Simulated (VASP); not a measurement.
# Ga2SnSe (P6/mmm) in VASP: notebook

Ga2SnSe is run at these levels: PBE; tasks: relaxation of cell and atoms, single point.

All numbers are computed with VASP 6.6.1; they aren't measurements. Logs are shortened: lines on timing, memory, paths and dates and some standing lists are left out, and cuts for length are marked.

## (1) The cell of the first run

The structure is hexagonal, space group P6/mmm (No. 191). Conventional cell: a = 3.774 Å, b = 3.774 Å, c = 9.246 Å, α = 90.00°, β = 90.00°, γ = 120.00°. Ga (site symmetry 6mm) has 1 Se at 2.06 Å and 1 Sn at 2.56 Å within 2.7 Å. Sn (site symmetry 6/mmm) has 2 Ga at 2.56 Å within 3.4 Å. Within 2.7 Å of Se (site symmetry 6/mmm) lie 2 Ga at 2.06 Å.

The cell was generated, and may not be a known phase.

## (2) Relaxation of cell and atoms, PBE

File INCAR:

```
  ALGO = Normal
  EDIFF = 1E-7
  EDIFFG = -0.08
  ENCUT = 500
  GGA = PE
  GGA_COMPAT = F
  IBRION = 2
  ISIF = 3
  ISMEAR = 0
  LASPH = T
  LCHARG = F
  LREAL = F
  LWAVE = F
  NELM = 120
  NELMIN = 4
  NSW = 36
  PREC = Accurate
  SIGMA = 0.15
```

File KPOINTS:

```
k-points
0
Gamma
  4 4 2
```

File POSCAR:

```
Ga2SnSe
1.0
    3.7744006500      0.0000000000      0.0000000000
   -1.8872003300      3.2687268500      0.0000000000
    0.0000000000      0.0000000000      9.2460801200
Ga Sn Se
2 1 1
Direct
    0.0000000000      0.0000000000      0.2769127900
    0.0000000000      0.0000000000      0.7230872100
    0.0000000000      0.0000000000      0.0000000000
    0.0000000000      0.0000000000      0.5000000000
```

Potentials or basis: VASP PAW PBE potentials, release 64 (Ga_d, Sn_d, Se).

Command:

```bash
$ cat potpaw_PBE.64/Ga_d/POTCAR potpaw_PBE.64/Sn_d/POTCAR potpaw_PBE.64/Se/POTCAR > POTCAR
$ mpirun -np 1 vasp_std > vasp.out
```

OUTCAR:

```text
EDIFF = 1E-7
   EDIFFG = -0.08
   ENCUT = 500
   GGA = PE
   IBRION = 2
   ISIF = 3
   ISMEAR = 0
   LASPH = T
   LREAL = F
   NELM = 120
   NELMIN = 4
   NSW = 36
   PREC = Accurate

 ion  position               nearest neighbor table
   1  0.000  0.000  0.277-   4 2.06   3 2.56
   2  0.000  0.000  0.723-   4 2.06   3 2.56
   3  0.000  0.000  0.000-   1 2.56   2 2.56
   4  0.000  0.000  0.500-   1 2.06   2 2.06

  LATTYP: Found a hexagonal cell.
 ALAT       =     3.7744006500
 C/A-ratio  =     2.4496816786

  Lattice vectors:

 A1 = (   3.7744006500,   0.0000000000,   0.0000000000)
 A2 = (  -1.8872003300,   3.2687268500,   0.0000000000)
 A3 = (   0.0000000000,   0.0000000000,   9.2460801200)

Analysis of symmetry for initial positions (statically):
=====================================================================
 Subroutine PRICEL returns:
 Original cell was already a primitive cell.

 Routine SETGRP: Setting up the symmetry group for a
 hexagonal supercell.

 Subroutine GETGRP returns: Found 24 space group operations
 (whereof 24 operations were pure point group operations)
 out of a pool of 24 trial point group operations.

The static configuration has the point symmetry D_6h.

Analysis of symmetry for dynamics (positions and initial velocities):
=====================================================================
 Subroutine PRICEL returns:
 Original cell was already a primitive cell.

 Routine SETGRP: Setting up the symmetry group for a
 hexagonal supercell.

 Subroutine GETGRP returns: Found 24 space group operations
 (whereof 24 operations were pure point group operations)
 out of a pool of 24 trial point group operations.

The dynamic configuration has the point symmetry D_6h.

 Subroutine INISYM returns: Found 24 space group operations
 (whereof 24 operations are pure point group operations),
 and found     1 'primitive' translations

----------------------------------------------------------------------------------------

                                     Primitive cell

  volume of cell :     114.0734

  direct lattice vectors                    reciprocal lattice vectors
     3.774400650  0.000000000  0.000000000     0.264942727  0.152964755  0.000000000
    -1.887200330  3.268726850  0.000000000     0.000000000  0.305929509  0.000000000
     0.000000000  0.000000000  9.246080120     0.000000000  0.000000000  0.108153941

  length of vectors
     3.774400650  3.774400655  9.246080120     0.305929509  0.305929509  0.108153941

  position of ions in fractional coordinates (direct lattice)
     0.000000000  0.000000000  0.276912790
     0.000000000  0.000000000  0.723087210
     0.000000000  0.000000000  0.000000000
     0.000000000  0.000000000  0.500000000

  ion indices of the primitive-cell ions
   primitive index   ion index
                 1           1
                 2           2
                 3           3
                 4           4

----------------------------------------------------------------------------------------

 KPOINTS: k-points

Automatic generation of k-mesh.
 Grid dimensions read from file:
 generate k-points for:    4    4    2

 Generating k-lattice:

  Cartesian coordinates                     Fractional coordinates (reciprocal lattice)
     0.066235682  0.038241189  0.000000000     0.250000000  0.000000000  0.000000000
     0.000000000  0.076482377  0.000000000     0.000000000  0.250000000  0.000000000
     0.000000000  0.000000000  0.054076970     0.000000000  0.000000000  0.500000000

  Length of vectors
     0.076482377  0.076482377  0.054076970

  Shift w.r.t. Gamma in fractional coordinates (k-lattice)
     0.000000000  0.000000000  0.000000000

 Subroutine IBZKPT returns following result:
 ===========================================

 Found      8 irreducible k-points:

 Following reciprocal coordinates:
            Coordinates               Weight
  0.000000  0.000000  0.000000      1.000000
  0.250000  0.000000  0.000000      6.000000
  0.500000  0.000000  0.000000      3.000000
  0.250000  0.250000  0.000000      6.000000
  0.000000  0.000000  0.500000      1.000000
  0.250000  0.000000  0.500000      6.000000
  0.500000  0.000000  0.500000      3.000000
  0.250000  0.250000  0.500000      6.000000
   k-points           NKPTS =      8   k-points in BZ     NKDIM =      8   number of bands    NBANDS=     27
   number of dos      NEDOS =    301   number of ions     NIONS =      4
   total plane-waves  NPLWV =  54880
   dimension x,y,z NGX =    28 NGY =   28 NGZ =   70
   dimension x,y,z NGXF=    56 NGYF=   56 NGZF=  140
   ions per type =               2   1   1
   NGX,Y,Z   is equivalent  to a cutoff of  12.33, 12.33, 12.59 a.u.
   NGXF,Y,Z  is equivalent  to a cutoff of  24.67, 24.67, 25.17 a.u.
 SYSTEM =  unknown system
   PREC   = accura    normal or accurate (medium, high low for compatibility)
   ISTART =      0    job   : 0-new  1-cont  2-samecut
   ICHARG =      2    charge: 1-file 2-atom 10-const
   ISPIN  =      1    spin polarized calculation?
   LNONCOLLINEAR =      F non collinear calculations
   LSORBIT =      F    spin-orbit coupling
   LASPH  =      T    aspherical Exc in radial PAW
   ENCUT  =  500.0 eV  36.75 Ry    6.06 a.u.   6.88  6.88 16.86*2*pi/ulx,y,z
   NELM   =    120;   NELMIN=  4; NELMDL= -5     # of ELM steps
   EDIFF  = 0.1E-06   stopping-criterion for ELM
   LREAL  =      F    real-space projection
   EDIFFG = -.8E-01   stopping-criterion for IOM
   NSW    =     36    number of steps for IOM
   IBRION =      2    ionic relax: 0-MD 1-quasi-New 2-CG
   NFREE  =      1    steps in history (QN), initial steepest desc. (CG)
   ISIF   =      3    stress and relaxation
   ISYM   =      2    0-nonsym 1-usesym 2-fastsym
   POTIM  = 0.5000    time-step for ionic-motion
   TEBEG  =    0.0;   TEEND  =   0.0 temperature during run
   PSTRESS=    0.0 pullay stress
   NELECT =      46.0000    total number of electrons
   NUPDOWN=      -1.0000    fix difference up-down
   EMIN   =  10.00;   EMAX   =-10.00  energy-range for DOS
   EFERMI =   0.00;   METHOD = LEGACY
   ISMEAR =     0;   SIGMA  =   0.15  broadening in eV -4-tet -1-fermi 0-gaus
   EFERMI_NEDOS =   21; number of points for ismear=-14 and -15
   IALGO  =     38    algorithm
   IMIX   =      4    mixing-type and parameters
     AMIX     =   0.40;   BMIX     =  1.00
     AMIX_MAG =   1.60;   BMIX_MAG =  1.00
  volume/ion in A,a.u.               =      28.52       192.45
  Fermi-wavevector in a.u.,A,eV,Ry     =   1.209482  2.285589 19.903232  1.462846
  Thomas-Fermi vector in A             =   2.345058
   LORBIT       =      0    0 simple, 1 ext, 2 COOP (PROOUT), +10 PAW based schemes
   GGA     = PE    functional components
   LHFCALC =     F    Hartree Fock is set to
   AEXX    =    0.0000 exact exchange contribution
   IVDW    =     0    specifies the selected vdW correction
   LEPSILON=     F    determine dielectric tensor
   LRPA    =     F    only Hartree local field effects (RPA)
 conjugate gradient relaxation of ions
 non-spin polarized calculation
 Gauss-broadening in eV      SIGMA  =   0.15
  energy-cutoff  :      500.00
  volume of cell :      114.07
 maximum number of plane-waves:      2926
 NGX is ok and might be reduce to    28

--------------------------------------- Ionic step        1  -------------------------------------------

 number of electron      45.9999971 magnetization

 Free energy of the ion-electron system (eV)
  ---------------------------------------------------
  ext. energy  EPLUGINS =         0.00000000
  ---------------------------------------------------
  free energy    TOTEN  =       -10.10294181 eV

  energy without entropy =      -10.06347283  energy(sigma->0) =      -10.08320732

------------------------ aborting loop because EDIFF is reached ----------------------------------------

  FORCE on cell =-STRESS in cart. coord.  units (eV):
  Direction    XX          YY          ZZ          XY          YZ          ZX
  --------------------------------------------------------------------------------------
  -------------------------------------------------------------------------------------
  Total       -0.6523683     -0.6523683     22.8125908      0.0000000     -0.0000000     -0.0000000
  in kB       -9.1626093     -9.1626093    320.4062008      0.0000000     -0.0000000     -0.0000000
  external PRESSURE =     100.6936607 kB  Pullay stress =       0.0000000 kB
[... 95 lines left out ...]
  FREE ENERGIE OF THE ION-ELECTRON SYSTEM (eV)
  ---------------------------------------------------
  free  energy   TOTEN  =       -11.2284111096 eV

  energy  without entropy=      -11.1210741527  energy(sigma->0) =      -11.17474263

 E-fermi :   4.0772     XC(G=0):  -9.4668

 val. band max:        4.0755669023   @ k =   0.2500   0.2500   0.5000
 cond. band min:       4.1489974272   @ k =   0.2500   0.2500   0.0000
 fundamental gap:      0.0734305250
 Fermi energy:         4.0772062709

 k-point     1 :       0.0000    0.0000    0.0000
  band No.  band energies     occupation
      1     -17.6758      2.00000
      2     -17.6514      2.00000
      3     -17.6514      2.00000
      4     -17.5695      2.00000
      5     -17.5695      2.00000
      6     -10.9919      2.00000
[... 229 lines left out ...]
     26       5.0016      0.00000
     27       5.0721      0.00000

 E-fermi :   5.4625     XC(G=0):  -9.9949

 val. band max:        5.4600259922   @ k =   0.5000   0.0000   0.5000
 cond. band min:       5.5612654220   @ k =   0.2500   0.2500   0.5000
 fundamental gap:      0.1012394298
 Fermi energy:         5.4625414870

 k-point     1 :       0.0000    0.0000    0.0000
  band No.  band energies     occupation
      1     -16.5371      2.00000
      2     -16.5371      2.00000
      3     -16.5223      2.00000
      4     -16.2752      2.00000
      5     -16.2752      2.00000
      6     -10.0973      2.00000
[... 229 lines left out ...]
     26       6.2050      0.00000
     27       6.2242      0.00000

[... ionic steps 4 to 16 ...]

--------------------------------------- Ionic step       17  -------------------------------------------

 number of electron      46.0000029 magnetization

------------------------ aborting loop because EDIFF is reached ----------------------------------------

  FORCE on cell =-STRESS in cart. coord.  units (eV):
  Direction    XX          YY          ZZ          XY          YZ          ZX
  --------------------------------------------------------------------------------------
  -------------------------------------------------------------------------------------
  Total        0.8838283      0.8838283     -1.2307790     -0.0000000     -0.0000000      0.0000000
  in kB       15.3188286     15.3188286    -21.3323014     -0.0000000     -0.0000000      0.0000000
  external PRESSURE =       3.1017853 kB  Pullay stress =       0.0000000 kB
[... 61 lines left out ...]
  energy  without entropy=      -12.7368239070  energy(sigma->0) =      -12.76486848

--------------------------------------- Ionic step       19  -------------------------------------------

 number of electron      45.9999988 magnetization

 Free energy of the ion-electron system (eV)
  ---------------------------------------------------
  ext. energy  EPLUGINS =         0.00000000
  ---------------------------------------------------
  free energy    TOTEN  =       -12.80719999 eV

  energy without entropy =      -12.75091377  energy(sigma->0) =      -12.77905688

 E-fermi :   5.9465     XC(G=0): -10.2857

 val. band max:        5.8990377660   @ k =   0.2500   0.2500   0.0000
 cond. band min:       5.9960280398   @ k =   0.2500   0.2500   0.5000
 fundamental gap:      0.0969902738
 Fermi energy:         5.9464624207

 k-point     1 :       0.0000    0.0000    0.0000
  band No.  band energies     occupation
      1     -15.9678      2.00000
      2     -15.9678      2.00000
      3     -15.9641      2.00000
      4     -15.6619      2.00000
      5     -15.6619      2.00000
      6      -9.5778      2.00000
[... 260 lines left out ...]
  FREE ENERGIE OF THE ION-ELECTRON SYSTEM (eV)
  ---------------------------------------------------
  free  energy   TOTEN  =       -12.8071999860 eV

  energy  without entropy=      -12.7509137666  energy(sigma->0) =      -12.77905688

 reached required accuracy - stopping structural energy minimisation
```

Wall time 7.3 min (1 thread of Intel Xeon (Emerald Rapids), shared host); peak memory 0.25 GiB.

What came out:

```yaml
Free_energy: -12.8072 eV
Relaxed_volume: 22.90 Å³/atom
Relaxed_cell: a = 3.001 Å, b = 3.001 Å, c = 11.740 Å, α = 90.00°, β = 90.00°, γ = 120.00°
Space_group_after_relaxing_to_0.1_Å: P6/mmm (No. 191)
Energy_gained_by_relaxing: 676.1 meV/atom
Ionic_steps: 19
Pressure_after_relaxing: 0.2 GPa
Largest_force_after_relaxing: 0.035 eV/Å
Band_gap_on_the_k_mesh: zero (bands 23 and 24 overlap by 4.34 eV)
```

Forces in eV/Å, atoms in the order of the input:
```
Ga   0.000  0.000 -0.035
Ga   0.000  0.000  0.035
Sn   0.000  0.000  0.000
Se   0.000  0.000  0.000
```

Step by step:
```tsv
step	energy change (eV)	largest force (eV/Å)	pressure (GPa)	volume (Å³)
1	0.0000	3.7611	10.07	114.07
2	-0.7949	0.7115	-6.30	143.18
3	-1.1255	0.6905	-1.85	128.02
4	-1.3845	0.3554	-2.34	122.72
5	-2.1248	0.4549	-3.27	108.95
6	-1.8602	1.0554	13.31	81.94
7	-2.4377	0.7750	-1.96	100.67
8	-2.4961	0.7226	0.35	95.63
9	-2.5098	0.7518	1.56	93.61
10	-2.5287	0.3875	2.34	92.68
11	-2.5776	0.5341	1.64	93.14
12	-2.6118	0.3507	-0.36	96.38
13	-2.6129	0.3185	-0.71	97.04
14	-2.6292	0.2806	-0.63	96.39
15	-2.6634	0.1981	-0.30	94.48
16	-2.6733	0.0387	1.08	90.71
17	-2.6792	0.1399	0.31	92.44
18	-2.6900	0.1142	0.28	92.19
19	-2.7043	0.0346	0.25	91.59
```

Final structure:
```cif
data_structure
_symmetry_space_group_name_H-M 'P 1'
_symmetry_Int_Tables_number 1
_cell_length_a 3.0014
_cell_length_b 3.0014
_cell_length_c 11.7399
_cell_angle_alpha 90.000
_cell_angle_beta 90.000
_cell_angle_gamma 120.000
_cell_volume 91.59
loop_
_atom_site_label
_atom_site_type_symbol
_atom_site_fract_x
_atom_site_fract_y
_atom_site_fract_z
_atom_site_occupancy
Ga1 Ga 0.00000 0.00000 0.25938 1
Ga2 Ga 0.00000 0.00000 0.74062 1
Sn1 Sn 0.00000 0.00000 0.00000 1
Se1 Se 0.00000 0.00000 0.50000 1
```

Caveat: the k points lie up to 0.60 Å⁻¹ apart in the final cell, too coarse for converged energies and pressures of a metal; the volume moved by over 15 % at a fixed basis, so the end points are rough; spin-orbit coupling is left out, which moves the levels of the heavy elements; the relaxation stopped at a loose force limit of 0.08 eV/Å, so its end isn't a converged minimum.

## (3) Single point, PBE

This run uses another cell than the first one, of 22.99 Å³/atom.

File INCAR:

```
  PREC = Accurate
  ENCUT = 500
  EDIFF = 1E-6
  ISMEAR = 0
  SIGMA = 0.15
  LREAL = False
  LASPH = True
  NELM = 120
  ALGO = Normal
  ISIF = 2
  LWAVE = False
  LCHARG = False
  GGA = PE
  NBANDS = 31
  GGA_COMPAT = False
```

File KPOINTS:

```
regular mesh
0
Gamma
  4 4 2
```

File POSCAR:

```
Ga2SnSe
1.0
    3.0083439900      0.0000000023      0.0000000000
   -1.5041719970      2.6053023175      0.0000000000
    0.0000000000      0.0000000000     11.7356040973
Ga Sn Se
2 1 1
Direct
    0.0000000000      0.0000000000      0.2584092518
    0.0000000000      0.0000000000      0.7415907482
    0.0000000000      0.0000000000      0.0000000000
    0.0000000000      0.0000000000      0.5000000000
```

Potentials or basis: VASP PAW PBE potentials, release 64 (Ga_d, Sn_d, Se).

Command:

```bash
$ cat potpaw_PBE.64/Ga_d/POTCAR potpaw_PBE.64/Sn_d/POTCAR potpaw_PBE.64/Se/POTCAR > POTCAR
$ mpirun -np 1 vasp_std > vasp.out
```

It took 28 s on 1 thread of Intel Xeon 8481C, shared host; peak memory 0.23 GiB.

It converged, with:

```yaml
Free_energy: -12.8162 eV
Pressure: 0.0 GPa
Band_gap_on_the_k_mesh: zero (bands 23 and 24 overlap by 4.29 eV)
```

Stress tensor (GPa, compression positive):
```
-0.02  0.00  0.00
 0.00 -0.02  0.00
 0.00  0.00  0.17
```

Levels at points of the mesh, in eV from the Fermi level:
```tsv
k point	band 18	band 19	band 20	band 21	band 22	band 23	band 24	band 25	band 26	band 27
(0.00, 0.00, 0.00)	-9.35	-8.08	-5.47	-1.82	-0.34	2.42	2.42	4.72	8.77	9.77
(0.50, 0.00, 0.00)	-5.97	-4.85	-4.75	-3.00	-2.64	-2.12	-1.87	0.20	2.14	3.48
(0.00, 0.00, 0.50)	-8.85	-8.80	-4.39	-3.61	2.06	2.42	2.42	2.55	9.69	9.69
(0.50, 0.00, 0.50)	-6.02	-4.78	-4.35	-4.03	-2.30	-2.24	-0.89	0.20	0.64	4.46
```

Caveat: the k points lie up to 0.60 Å⁻¹ apart, too coarse for converged energies and pressures of a metal; spin-orbit coupling is left out, which moves the levels of the heavy elements.

The gap in the log of VASP goes by the Fermi energy; the results here count the filled bands.